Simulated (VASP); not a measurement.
Set up this calculation in VASP 6.6.1, as the native input.

- Task: single point
- Functional: r2SCAN
- Potentials or basis: VASP PAW PBE potentials, release 64 (Zn, S)
- Cutoff: 520 eV
- k mesh: 6 × 6 × 4
- Occupations: gaussian, width 0.05 eV
- Spin: no spin polarisation
- Dipole correction: no
- Further INCAR settings: ALGO = Normal; EDIFF = 1e-06; NBANDS = 26

Crystal: ZnS.

```
CELL_PARAMETERS angstrom
3.81100 0.00000 0.00000
-1.90550 3.30042 0.00000
0.00000 0.00000 6.23400
ATOMIC_POSITIONS crystal
Zn 0.26748 0.61846 0.00000
Zn 0.66667 0.33333 0.50000
S 0.33333 0.66667 0.38500
S 0.66667 0.33333 0.88500
```

This cell differs from its parent crystal: atom 1 (Zn) moved by (-0.225, +0.000) A along [1 1 0] and z.

The input as run:

POSCAR

```
ZnS
1.0
    3.8109987816      0.0000000000      0.0000000000
   -1.9054993908      3.3004217586      0.0000000000
    0.0000000000      0.0000000000      6.2340000000
Zn S
2 2
Direct
    0.2674831703      0.6184610016      0.0000000000
    0.6666666667      0.3333333333      0.5000000000
    0.3333333333      0.6666666667      0.3850000000
    0.6666666667      0.3333333333      0.8850000000
```

INCAR.step1

```
SYSTEM = ZnS
ALGO     = Normal         ! electronic algorithm
EDIFF    = 1E-4           ! SCF threshold, eV
ENCUT    = 520            ! plane-wave cutoff, eV
GGA      = PE             ! functional
ISMEAR   = 0              ! smearing method
LASPH    = .TRUE.         ! aspherical terms in the spheres
LCHARG   = .FALSE.        ! write CHGCAR
LREAL    = .FALSE.        ! projectors in reciprocal space
LWAVE    = .TRUE.         ! write WAVECAR
NBANDS   = 26             ! bands
NELM     = 100            ! most SCF steps
PREC     = Accurate       ! precision mode
SIGMA    = 0.05           ! smearing width, eV
```

INCAR.step2

```
SYSTEM = ZnS
ALGO     = Normal         ! electronic algorithm
EDIFF    = 1E-6           ! SCF threshold, eV
ENCUT    = 520            ! plane-wave cutoff, eV
ISIF     = 2              ! what is computed and relaxed
ISMEAR   = 0              ! smearing method
ISTART   = 1            
LASPH    = .TRUE.         ! aspherical terms in the spheres
LCHARG   = .FALSE.        ! write CHGCAR
LMIXTAU  = .TRUE.       
LREAL    = .FALSE.        ! projectors in reciprocal space
LWAVE    = .FALSE.        ! write WAVECAR
METAGGA  = R2SCAN         ! meta-GGA
NBANDS   = 26             ! bands
NELM     = 100            ! most SCF steps
PREC     = Accurate       ! precision mode
SIGMA    = 0.05           ! smearing width, eV
```

KPOINTS

```
k-points
0
G
  6 6 4
  0 0 0
```

Potentials or basis: VASP PAW PBE potentials, release 64 (Zn, S).

Run with:

```sh
$ cat potpaw_PBE.64/Zn/POTCAR potpaw_PBE.64/S/POTCAR > POTCAR
$ cp INCAR.step1 INCAR
$ mpirun -np 1 vasp_std > vasp.out
$ cp INCAR.step2 INCAR
$ mpirun -np 1 vasp_std > vasp.out
```

Results of the run:

```json
{
  "Pressure": "1.4 GPa",
  "Largest force": "2.217 eV/Å",
  "Band gap on the k mesh": "2.75 eV"
}
```

Caveat: the cell differs from its parent crystal (atom 1 (Zn) moved by (-0.225, +0.000) A along [1 1 0] and z); the stress differs along the axes, from -1 to 5 GPa; the PAW data sets were made with another functional, which shifts forces and pressure a little.

It took 7.5 min on 1 thread of Intel(R) Xeon(R) 6975P-C (Granite Rapids), with other jobs on the host, peak memory 0.27 GiB.
